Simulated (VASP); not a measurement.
Mg3Zn7S10:

```
CELL_PARAMETERS angstrom
0.00000 0.00000 6.15599
0.00000 6.58178 0.00000
-9.49998 -3.29089 0.00000
ATOMIC_POSITIONS crystal
Mg 0.99527 0.93648 0.19940
Mg 0.50090 0.46302 0.60158
Mg 0.49936 0.06865 0.80055
S 0.37345 0.73739 0.80305
S 0.38288 0.52897 0.39914
S 0.38206 0.13325 0.59780
S 0.37547 0.33537 0.99952
S 0.36967 0.93493 0.20006
S 0.87412 0.46981 0.59976
S 0.87615 0.26788 0.20284
S 0.88010 0.86326 0.39565
S 0.87643 0.06466 0.80310
S 0.87669 0.66899 0.00343
Zn 0.99787 0.72797 0.80144
Zn 0.00080 0.52888 0.39592
Zn 0.00008 0.13171 0.60098
Zn 0.00278 0.33216 0.99741
Zn 0.50304 0.26120 0.20116
Zn 0.50215 0.86309 0.39996
Zn 0.50122 0.67044 0.99967
```

| Quantity | Value |
| --- | --- |
| Program | VASP 6.6.1 |
| Task | relaxation of cell and atoms |
| Functional | PBE |
| Potentials or basis | VASP PAW PBE potentials, release 64 (Mg, S, Zn) |
| Cutoff | 600 eV |
| k mesh | 2 × 2 × 1, shifted |
| Occupations | gaussian, width 0.1 eV |
| Spin | no spin polarisation |

At the start: pressure 7.3 GPa; volume 19.25 Å³/atom.

Task: Where does the relaxation end?

Result: Over 12 steps the energy falls by 59.9 meV/atom and the volume is 21.04 Å³/atom (+9.3 %); space group Cm (No. 8, to 0.1 Å) before, P1 (No. 1, to 0.1 Å).

Step by step:
```tsv
step	energy change (eV)	largest force (eV/Å)	pressure (GPa)	volume (Å³)
1	0.0000	1.1993	7.31	384.91
2	-1.0062	0.4471	-2.05	435.94
3	-1.0580	0.5618	-0.63	425.56
4	-1.1439	0.3258	-0.24	422.77
5	-1.1810	0.1382	0.29	419.36
6	-1.1883	0.0911	-0.08	421.65
7	-1.1888	0.0828	-0.21	422.46
8	-1.1929	0.0624	-0.05	421.48
9	-1.1940	0.0761	0.08	420.61
10	-1.1964	0.0550	0.01	421.04
11	-1.1972	0.0559	-0.06	421.50
12	-1.1982	0.0240	0.04	420.89
```

Final structure:
```
Mg S Zn
1.0
     0.00029   -0.00260    6.37731
    -0.03428    6.73927   -0.00270
    -9.77612   -3.32051    0.00085
Mg S Zn
3 10 7
Cartesian
  -1.9891 5.6174 6.3722
  -5.8625 1.1466 3.1858
  -7.8479 -2.2105 3.1819
  -7.9028 2.2266 2.3682
  -3.8599 2.2903 2.3704
  -5.8012 -1.1539 2.3723
  -0.0683 2.2743 2.3666
  -1.9869 5.6443 2.4642
  -5.8750 1.1395 5.6543
  -1.9691 1.2014 5.5667
  -4.0079 4.4813 5.5604
  -7.8384 -2.2197 5.6491
  -9.7466 1.1450 5.5577
  -7.8359 2.2626 0.0081
  -3.9272 2.2731 0.0066
  -5.8805 -1.1196 0.0161
  -0.0121 2.2527 0.0010
  -1.9641 1.1628 3.2021
  -3.9129 4.4963 3.1965
  -0.0599 4.4839 3.1901
```

Caveat: the k points lie up to 0.64 Å⁻¹ apart in the final cell.

Time and hardware: the PBE cell relaxation behind this (20 atoms in its input) took 21 min on one MPI rank of virtual AMD Turin. Command: `mpirun -np 1 vasp_std > vasp.out`. The host was shared with other jobs, which can slow a run.
